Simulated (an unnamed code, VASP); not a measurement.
## Al2BP3: VASP beside the unnamed code

```
Al B P
1.0
     5.86934    0.00000    0.00000
    -2.93467    5.08300    0.00000
     0.00000    0.00000    3.23904
Al B P
2 1 3
Direct
  0.33333 0.66667 0.00000
  0.66667 0.33333 0.00000
  0.00000 0.00000 0.00000
  0.50000 0.00000 0.50000
  0.50000 0.50000 0.50000
  0.00000 0.50000 0.50000
```

Change from the starting cell: species swapped into the ErB2Ru3 type (P6/mmm, No. 191).

Alike in both runs: task relaxation of cell and atoms; functional PBE; k mesh 3 × 3 × 6; occupations gaussian, width 0.1 eV; no spin polarisation.

```csv
,VASP,unnamed code
version,VASP 6.6.1,unnamed code
potentials or method,"VASP PAW PBE potentials, release 64 (Al, B, P), cutoff 600 eV","scalar-relativistic, plane waves, PAW"
valence electrons in the cell,24,24
```

The unnamed code gave:

```
gap on the k mesh at the Fermi level, each at its own relaxed structure (eV) : none
relaxed volume (Å³/atom)                                                     : 18.64
relaxed length of the cell vector where the two differ most in proportion (Å)              : 3.426
```

**Question.** What did VASP give for the same quantities?

**Answer.** gap on the k mesh at the Fermi level, each at its own relaxed structure (eV): none; relaxed volume (Å³/atom): 18.65; relaxed length of the cell vector where the two differ most in proportion (Å): 3.427.

A gap of «none» marks a metal or a gap that the smearing closes.

The k mesh is coarse, so the values compare programs but aren't converged. Noted on VASP's run: the volume moved by over 15 %.

Time and hardware:

- unnamed code: 25 s of wall time on 1 thread of an Intel Xeon at 2.5 GHz (Skylake/Cascade Lake), started by `dft run input.yaml --threads 1 --pin off --max-ram 2560MiB --backend cpu --events-out ev --progress --plain --runs-dir out`.

Each run was timed once on a host shared with other jobs, which can slow it. The unnamed code's time covers its whole relaxation, of 5 steps. The unnamed code was a development build.
